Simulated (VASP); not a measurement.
Input of a VASP 6.6.1 run:

The input INCAR:

```
SYSTEM = BeTe
PREC     = Accurate       ! precision mode
ENCUT    = 600            ! plane-wave cutoff, eV
EDIFF    = 1E-6           ! SCF threshold, eV
ISMEAR   = 0              ! smearing method
SIGMA    = 0.05           ! smearing width, eV
LREAL    = .FALSE.        ! projectors in reciprocal space
LASPH    = .TRUE.         ! aspherical terms in the spheres
NELM     = 120            ! most SCF steps
ALGO     = Normal         ! electronic algorithm
ISIF     = 2              ! what is computed and relaxed
LWAVE    = .FALSE.        ! write WAVECAR
LCHARG   = .FALSE.        ! write CHGCAR
NBANDS   = 11             ! bands
GGA_COMPAT= .FALSE.
```

KPOINTS

```
regular mesh
0
G
  6 6 6
  0 0 0
```

POSCAR

```
BeTe
1.0
    3.2706242251      0.0000000000      0.0000000000
    0.0000000000      3.2706242251      0.0000000000
    0.0000000000      0.0000000000      3.2706242251
Be Te
1 1
Direct
    0.0000000000      0.0000000000      0.0000000000
    0.5000000000      0.5000000000      0.5000000000
```

Potentials or basis: VASP PAW LDA potentials, release 64 (Be, Te).

Launch:

```sh
$ cat potpaw_LDA.64/Be/POTCAR potpaw_LDA.64/Te/POTCAR > POTCAR
$ mpirun -np 1 vasp_std > vasp.out
```

**Question.** Estimate the pressure.

**Answer.** 1.6 GPa.

**Question.** Predict the band gap on the k mesh.

**Answer.** Zero (bands 4 and 5 overlap by 2.86 eV).

Caveat: spin-orbit coupling is left out, which moves the levels of the heavy elements.

The LDA single point behind this (2 atoms in its input) needed 7.5 s on one MPI rank of Intel Xeon Platinum 8259CL (Skylake/Cascade Lake). The host was shared with other jobs, which can slow a run.
